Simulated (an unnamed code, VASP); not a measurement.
Two plane-wave programs on Al2Cu

File POSCAR:

```
Al2Cu
1.0
   -2.9960221989      2.9960221989      2.4066749586
    2.9960221989     -2.9960221989      2.4066749586
    2.9960221989      2.9960221989     -2.4066749586
Al Cu
4 2
Direct
    0.3406112367      0.1593887633      0.5000000000
    0.1593887633      0.6593887633      0.8187775267
    0.8406112367      0.3406112367      0.1812224733
    0.6593887633      0.8406112367      0.5000000000
    0.7500000000      0.7500000000      0.0000000000
    0.2500000000      0.2500000000      0.0000000000
```

File INCAR.step1:

```
SYSTEM = Al2Cu
PREC = Accurate
ENCUT = 600
ISMEAR = -1
SIGMA = 0.15
LREAL = .False.
LASPH = .True.
NELM = 100
GGA = PE
ALGO = Normal
EDIFF = 1E-4
LWAVE = .True.
LCHARG = .False.
KPAR = 4
```

The input INCAR.step2:

```
SYSTEM = Al2Cu
PREC = Accurate
ENCUT = 600
EDIFF = 1E-7
ISMEAR = -1
SIGMA = 0.15
LREAL = .False.
LASPH = .True.
NELM = 100
ALGO = Normal
ISIF = 3
LWAVE = .False.
LCHARG = .False.
METAGGA = R2SCAN
LMIXTAU = .True.
IBRION = 2
NSW = 80
EDIFFG = -0.001
ISTART = 1
KPAR = 4
```

The input KPOINTS:

```
Automatic mesh
0
Gamma
  10 10 10
  0 0 0
```

Input for the unnamed code:

```yaml
crystal:
  lattice:
    - [-2.9960221989, 2.9960221989, 2.4066749586]
    - [2.9960221989, -2.9960221989, 2.4066749586]
    - [2.9960221989, 2.9960221989, -2.4066749586]
  atoms:
    - { symbol: Al, position: [0.3406112367, 0.1593887633, 0.5] }
    - { symbol: Al, position: [0.1593887633, 0.6593887633, 0.8187775267] }
    - { symbol: Al, position: [0.8406112367, 0.3406112367, 0.1812224733] }
    - { symbol: Al, position: [0.6593887633, 0.8406112367, 0.5] }
    - { symbol: Cu, position: [0.75, 0.75, 0.0] }
    - { symbol: Cu, position: [0.25, 0.25, 0.0] }
basis:
  ecutwfc: 500
kpoints:
  mp_grid: { grid: [10, 10, 10] }
hamiltonian:
  xc: r2scan
  pseudopotentials: { kind: paw, paw: { folder: soft_1 } }
scf:
  occupations: { method: fermi_dirac, width: 0.15 }
output:
  forces: true
  stress: true
  eigenvalues: true
relax:
  adjacent_minimum: "off"
  f_tol: 0.001
  max_steps: 60
  cell: { stress_tol: 0.01 }
```

Alike in both runs: task relaxation of cell and atoms; functional r2SCAN; k mesh 10 × 10 × 10; occupations fermi-dirac, width 0.15 eV; no spin polarisation.

```csv
,VASP,unnamed code
version,VASP 6.6.1,unnamed code
potentials or method,"VASP PAW PBE potentials, release 64 (Al, Cu)","scalar-relativistic, plane waves, PAW"
plane-wave cutoff (eV),600,500
valence electrons in the cell,34,50
```

The unnamed code gave:

```
gap on the k mesh at the Fermi level, each at its own relaxed structure (eV)  : none
relaxed volume (Å³/atom)                                                      : 14.41
relaxed length of the cell vector where the two differ most in proportion (Å) : 4.875
```

Task: Estimate VASP's values.

Result: gap on the k mesh at the Fermi level, each at its own relaxed structure (eV): none; relaxed volume (Å³/atom): 14.39; relaxed length of the cell vector where the two differ most in proportion (Å): 4.872.

VASP's potentials were made for PBE, not for r2SCAN. A gap of «none» marks a metal or a gap that the smearing closes. VASP's potentials hold 34 valence electrons a cell and the unnamed code's 50, so a difference there can come from the potentials and not from the codes.

How long it took:

- unnamed code: 35 s of wall time on 4 threads of an Intel Xeon Platinum 8259CL (Skylake/Cascade Lake), started by `dft run input.yaml --threads 4 --pin off --max-ram 10240MiB --backend cpu --events-out ev --progress --plain --runs-dir out`.

Each run was timed once on a shared host, so it is rough. The unnamed code's time covers its whole relaxation, of 4 steps. The unnamed code was a development build. These times show the scale of the cost.
